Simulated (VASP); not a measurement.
# Ge (Fd-3m) in VASP: single point with PBEsol

Aim: the single point of Ge with PBEsol.

All numbers are computed with VASP 6.6.1; they aren't measurements. Logs are shortened: lines on timing, memory, paths and dates and some standing lists are left out, and cuts for length are marked.

## Step 1: The cell of the first run

Symmetry: Fd-3m, No. 227, cubic system. The conventional cell has a = 5.676 Å, b = 5.676 Å, c = 5.676 Å, α = 90.00°, β = 90.00°, γ = 90.00°. Ge (site symmetry -43m) has 4 Ge at 2.46 Å within 3.2 Å.

## Step 2: Single point, PBEsol

The input, POSCAR:

```
Ge
1.0
    0.0000000000      2.8378824616      2.8378824616
    2.8378824616      0.0000000000      2.8378824616
    2.8378824616      2.8378824616      0.0000000000
Ge
2
Direct
    0.0000000000      0.0000000000      0.0000000000
    0.2500000000      0.2500000000      0.2500000000
```

The input, INCAR.step1:

```
PREC = Accurate
ENCUT = 410
EDIFF = 1E-6
ISMEAR = 0
SIGMA = 0.1
LREAL = F
LASPH = T
NELM = 120
ALGO = Normal
ISIF = 2
LWAVE = F
LCHARG = T
GGA = PS
NBANDS = 21
GGA_COMPAT = F
NEDOS = 2001
LORBIT = 11
```

The input, KPOINTS.step1:

```
Automatic mesh
0
Gamma
  12 12 12
```

The input, INCAR.step2:

```
PREC = Accurate
ENCUT = 410
EDIFF = 1E-6
ISMEAR = -5
SIGMA = 0.1
LREAL = F
LASPH = T
NELM = 120
ALGO = Normal
ISIF = 2
LWAVE = F
LCHARG = F
GGA = PS
LORBIT = 11
NBANDS = 21
NEDOS = 2001
ICHARG = 11
GGA_COMPAT = F
```

The input, KPOINTS.step2:

```
Automatic mesh
0
Gamma
  18 18 18
```

Potentials or basis: VASP PAW PBE potentials, release 64 (Ge_d).

Run with:

```sh
> cat potpaw_PBE.64/Ge_d/POTCAR > POTCAR
> cp INCAR.step1 INCAR
> cp KPOINTS.step1 KPOINTS
> mpirun -np 1 vasp_std > vasp.out
> cp INCAR.step2 INCAR
> cp KPOINTS.step2 KPOINTS
> mpirun -np 1 vasp_std > vasp.out
```

OUTCAR:

```text
PREC = Accurate
   ENCUT = 410
   EDIFF = 1E-6
   ISMEAR = -5
   LREAL = F
   LASPH = T
   NELM = 120
   ISIF = 2
   GGA = PS
   LORBIT = 11
   ICHARG = 11

 ion  position               nearest neighbor table
   1  0.000  0.000  0.000-   2 2.46   2 2.46   2 2.46   2 2.46
   2  0.250  0.250  0.250-   1 2.46   1 2.46   1 2.46   1 2.46

  LATTYP: Found a face centered cubic cell.
 ALAT       =     5.6757649232

  Lattice vectors:

 A1 = (   0.0000000000,   2.8378824616,   2.8378824616)
 A2 = (   2.8378824616,   0.0000000000,   2.8378824616)
 A3 = (   2.8378824616,   2.8378824616,   0.0000000000)

Analysis of symmetry for initial positions (statically):
=====================================================================
 Subroutine PRICEL returns:
 Original cell was already a primitive cell.

 Routine SETGRP: Setting up the symmetry group for a
 face centered cubic supercell.

 Subroutine GETGRP returns: Found 48 space group operations
 (whereof 24 operations were pure point group operations)
 out of a pool of 48 trial point group operations.

The static configuration has the point symmetry T_d .
 The point group associated with its full space group is O_h .

Analysis of symmetry for dynamics (positions and initial velocities):
=====================================================================
 Subroutine PRICEL returns:
 Original cell was already a primitive cell.

 Routine SETGRP: Setting up the symmetry group for a
 face centered cubic supercell.

 Subroutine GETGRP returns: Found 48 space group operations
 (whereof 24 operations were pure point group operations)
 out of a pool of 48 trial point group operations.

The dynamic configuration has the point symmetry T_d .
 The point group associated with its full space group is O_h .

 Subroutine INISYM returns: Found 48 space group operations
 (whereof 24 operations are pure point group operations),
 and found     1 'primitive' translations

----------------------------------------------------------------------------------------

                                     Primitive cell

  volume of cell :      45.7102

  direct lattice vectors                    reciprocal lattice vectors
     0.000000000  2.837882462  2.837882462    -0.176187706  0.176187706  0.176187706
     2.837882462  0.000000000  2.837882462     0.176187706 -0.176187706  0.176187706
     2.837882462  2.837882462  0.000000000     0.176187706  0.176187706 -0.176187706

  length of vectors
     4.013371866  4.013371866  4.013371866     0.305166058  0.305166058  0.305166058

  position of ions in fractional coordinates (direct lattice)
     0.000000000  0.000000000  0.000000000
     0.250000000  0.250000000  0.250000000

  ion indices of the primitive-cell ions
   primitive index   ion index
                 1           1
                 2           2

----------------------------------------------------------------------------------------

 KPOINTS: Automatic mesh

Automatic generation of k-mesh.
 Grid dimensions read from file:
 generate k-points for:   18   18   18

 Generating k-lattice:

  Cartesian coordinates                     Fractional coordinates (reciprocal lattice)
    -0.009788206  0.009788206  0.009788206     0.055555556  0.000000000  0.000000000
     0.009788206 -0.009788206  0.009788206     0.000000000  0.055555556  0.000000000
     0.009788206  0.009788206 -0.009788206     0.000000000  0.000000000  0.055555556

  Length of vectors
     0.016953670  0.016953670  0.016953670

  Shift w.r.t. Gamma in fractional coordinates (k-lattice)
     0.000000000  0.000000000  0.000000000

 TETIRR: Found    806 inequivalent tetrahedra from    34992

 Subroutine IBZKPT returns following result:
 ===========================================

 Found    195 irreducible k-points:

 Following reciprocal coordinates:
            Coordinates               Weight
  0.000000  0.000000  0.000000      1.000000
  0.055556  0.000000  0.000000      8.000000
  0.111111  0.000000  0.000000      8.000000
  0.166667  0.000000  0.000000      8.000000
  0.222222  0.000000  0.000000      8.000000
  0.277778  0.000000  0.000000      8.000000
[... 16 lines left out ...]
 -0.277778  0.055556  0.000000     24.000000
 -0.222222  0.055556  0.000000     24.000000
 [... further k-points ...]
   k-points           NKPTS =    195   k-points in BZ     NKDIM =    195   number of bands    NBANDS=     21
   number of dos      NEDOS =   2001   number of ions     NIONS =      2
   total plane-waves  NPLWV =  21952
   dimension x,y,z NGX =    28 NGY =   28 NGZ =   28
   dimension x,y,z NGXF=    56 NGYF=   56 NGZF=   56
   ions per type =               2
   NGX,Y,Z   is equivalent  to a cutoff of  11.60, 11.60, 11.60 a.u.
   NGXF,Y,Z  is equivalent  to a cutoff of  23.20, 23.20, 23.20 a.u.
 SYSTEM =  unknown system
   PREC   = accura    normal or accurate (medium, high low for compatibility)
   ISTART =      0    job   : 0-new  1-cont  2-samecut
   ICHARG =     11    charge: 1-file 2-atom 10-const
   ISPIN  =      1    spin polarized calculation?
   LNONCOLLINEAR =      F non collinear calculations
   LSORBIT =      F    spin-orbit coupling
   LASPH  =      T    aspherical Exc in radial PAW
   ENCUT  =  410.0 eV  30.13 Ry    5.49 a.u.   6.63  6.63  6.63*2*pi/ulx,y,z
   NELM   =    120;   NELMIN=  2; NELMDL=  0     # of ELM steps
   EDIFF  = 0.1E-05   stopping-criterion for ELM
   LREAL  =      F    real-space projection
   EDIFFG = 0.1E-04   stopping-criterion for IOM
   NSW    =      0    number of steps for IOM
   IBRION =     -1    ionic relax: 0-MD 1-quasi-New 2-CG
   NFREE  =      0    steps in history (QN), initial steepest desc. (CG)
   ISIF   =      2    stress and relaxation
   ISYM   =      2    0-nonsym 1-usesym 2-fastsym
   POTIM  = 0.5000    time-step for ionic-motion
   TEBEG  =    0.0;   TEEND  =   0.0 temperature during run
   PSTRESS=    0.0 pullay stress
   NELECT =      28.0000    total number of electrons
   NUPDOWN=      -1.0000    fix difference up-down
   EMIN   =  10.00;   EMAX   =-10.00  energy-range for DOS
   EFERMI =   0.00;   METHOD = LEGACY
   ISMEAR =    -5;   SIGMA  =   0.10  broadening in eV -4-tet -1-fermi 0-gaus
   EFERMI_NEDOS =   21; number of points for ismear=-14 and -15
   IALGO  =     38    algorithm
   IMIX   =      4    mixing-type and parameters
     AMIX     =   0.40;   BMIX     =  1.00
     AMIX_MAG =   1.60;   BMIX_MAG =  1.00
  volume/ion in A,a.u.               =      22.86       154.23
  Fermi-wavevector in a.u.,A,eV,Ry     =   1.390347  2.627374 26.300931  1.933064
  Thomas-Fermi vector in A             =   2.514290
   LORBIT       =     11    0 simple, 1 ext, 2 COOP (PROOUT), +10 PAW based schemes
   GGA     = PS    functional components
   LHFCALC =     F    Hartree Fock is set to
   AEXX    =    0.0000 exact exchange contribution
   IVDW    =     0    specifies the selected vdW correction
   LEPSILON=     F    determine dielectric tensor
   LRPA    =     F    only Hartree local field effects (RPA)
 non-spin polarized calculation
 Fermi weights with tetrahedron method with Bloechl corrections
  energy-cutoff  :      410.00
  volume of cell :       45.71
 maximum number of plane-waves:       889

 number of electron      27.9999975 magnetization

 Free energy of the ion-electron system (eV)
  ---------------------------------------------------
  ext. energy  EPLUGINS =         0.00000000
  ---------------------------------------------------
  free energy    TOTEN  =        -9.87962396 eV

  energy without entropy =       -9.87962396  energy(sigma->0) =       -9.87962396

 E-fermi :   4.7642     XC(G=0): -10.0839

 val. band max:        4.7621084996   @ k =   0.0000   0.0000   0.0000
 cond. band min:       4.7621100140   @ k =   0.0000   0.0000   0.0000
 fundamental gap:      0.0000015144
 Fermi energy:         4.7641985229

 k-point     1 :       0.0000    0.0000    0.0000
  band No.  band energies     occupation
      1     -19.9773      2.00000
      2     -19.9773      2.00000
      3     -19.9773      2.00000
      4     -19.9413      2.00000
      5     -19.9413      2.00000
      6     -19.7353      2.00000
[... 13 lines left out ...]
     20      14.2239      0.00000
     21      14.2239      0.00000

 k-point     2 :       0.0556    0.0000    0.0000
  band No.  band energies     occupation
      1     -19.9796      2.00000
      2     -19.9796      2.00000
      3     -19.9770      2.00000
      4     -19.9386      2.00000
      5     -19.9386      2.00000
      6     -19.7386      2.00000
[... 13 lines left out ...]
     20      13.8834      0.00000
     21      13.8834      0.00000

 k-point     3 :       0.1111    0.0000    0.0000
  band No.  band energies     occupation
      1     -19.9841      2.00000
      2     -19.9841      2.00000
      3     -19.9756      2.00000
      4     -19.9321      2.00000
      5     -19.9321      2.00000
      6     -19.7450      2.00000
[... 13 lines left out ...]
     20      13.3955      0.00000
     21      13.3955      0.00000

 k-point     4 :       0.1667    0.0000    0.0000
  band No.  band energies     occupation
      1     -19.9892      2.00000
      2     -19.9892      2.00000
      3     -19.9731      2.00000
      4     -19.9244      2.00000
      5     -19.9244      2.00000
      6     -19.7516      2.00000
[... 13 lines left out ...]
     20      13.0606      0.00000
     21      13.0606      0.00000

 k-point     5 :       0.2222    0.0000    0.0000
  band No.  band energies     occupation
      1     -19.9935      2.00000
      2     -19.9935      2.00000
      3     -19.9703      2.00000
      4     -19.9167      2.00000
      5     -19.9167      2.00000
      6     -19.7574      2.00000
[... 13 lines left out ...]
     20      12.9714      0.00000
     21      12.9714      0.00000
[... 382 lines left out ...]
     20      14.1464      0.00000
     21      15.5557      0.00000

 k-point    22 :      -0.3333    0.0556    0.0000
  band No.  band energies     occupation
      1     -20.0019      2.00000
      2     -20.0003      2.00000
      3     -19.9608      2.00000
      4     -19.9062      2.00000
      5     -19.8988      2.00000
      6     -19.7729      2.00000
[... 13 lines left out ...]
     20      13.3680      0.00000
     21      14.7441      0.00000

 k-point    23 :      -0.2778    0.0556    0.0000
  band No.  band energies     occupation
      1     -20.0005      2.00000
      2     -19.9974      2.00000
      3     -19.9644      2.00000
      4     -19.9109      2.00000
      5     -19.9027      2.00000
      6     -19.7709      2.00000
[... 13 lines left out ...]
     20      12.8130      0.00000
     21      14.0867      0.00000

 k-point    24 :      -0.2222    0.0556    0.0000
  band No.  band energies     occupation
      1     -19.9977      2.00000
      2     -19.9936      2.00000
      3     -19.9684      2.00000
      4     -19.9167      2.00000
      5     -19.9088      2.00000
      6     -19.7668      2.00000
[... 13 lines left out ...]
     20      12.7276      0.00000
     21      13.6682      0.00000

 [... further k-points ...]
[... 5 lines left out ...]
  --------------------------------------------------------------------------------------
  -------------------------------------------------------------------------------------
  Total       -0.1050408     -0.1050408     -0.1050408      0.0000000      0.0000000     -0.0000000
  in kB       -3.6817585     -3.6817585     -3.6817585      0.0000000      0.0000000     -0.0000000
  external PRESSURE =      -3.6817585 kB  Pullay stress =       0.0000000 kB

 VOLUME and BASIS-vectors are now :
 -----------------------------------------------------------------------------
  energy-cutoff  :      410.00
  volume of cell :       45.71
      direct lattice vectors                 reciprocal lattice vectors
     0.000000000  2.837882462  2.837882462    -0.176187706  0.176187706  0.176187706
     2.837882462  0.000000000  2.837882462     0.176187706 -0.176187706  0.176187706
     2.837882462  2.837882462  0.000000000     0.176187706  0.176187706 -0.176187706

 POSITION                                       TOTAL-FORCE (eV/Angst)
 -----------------------------------------------------------------------------------
      0.00000      0.00000      0.00000        -0.000000      0.000000     -0.000000
      1.41894      1.41894      1.41894         0.000000     -0.000000      0.000000
 -----------------------------------------------------------------------------------
    total drift:                                0.000000      0.000000     -0.000000

  FREE ENERGIE OF THE ION-ELECTRON SYSTEM (eV)
  ---------------------------------------------------
  free  energy   TOTEN  =        -9.8796239636 eV

  energy  without entropy=       -9.8796239636  energy(sigma->0) =       -9.87962396

 total charge

# of ion       s       p       d       tot
------------------------------------------
    1        1.130   1.249  10.023  12.401
    2        1.130   1.249  10.023  12.401
--------------------------------------------------
tot          2.260   2.497  20.045  24.803
```

Wall time 2.2 min (1 thread of Intel Xeon (Emerald Rapids), shared host); peak memory 0.22 GiB.

What came out:

* Valence electrons inside the program's atomic spheres: Ge 12.40

Levels at points of the mesh, in eV from the Fermi level:
```tsv
k point	band 12	band 13	band 14	band 15	band 16	band 17
(0.00, 0.00, 0.00)	-0.09	0.00	0.00	0.00	2.54	2.54
(0.50, 0.00, 0.00)	-7.58	-1.39	-1.39	0.10	3.72	3.72
(0.50, 0.50, 0.00)	-8.86	-3.05	-3.05	0.68	0.68	9.42
```

Caveat: the PAW data sets were made with another functional, which shifts forces and pressure a little.
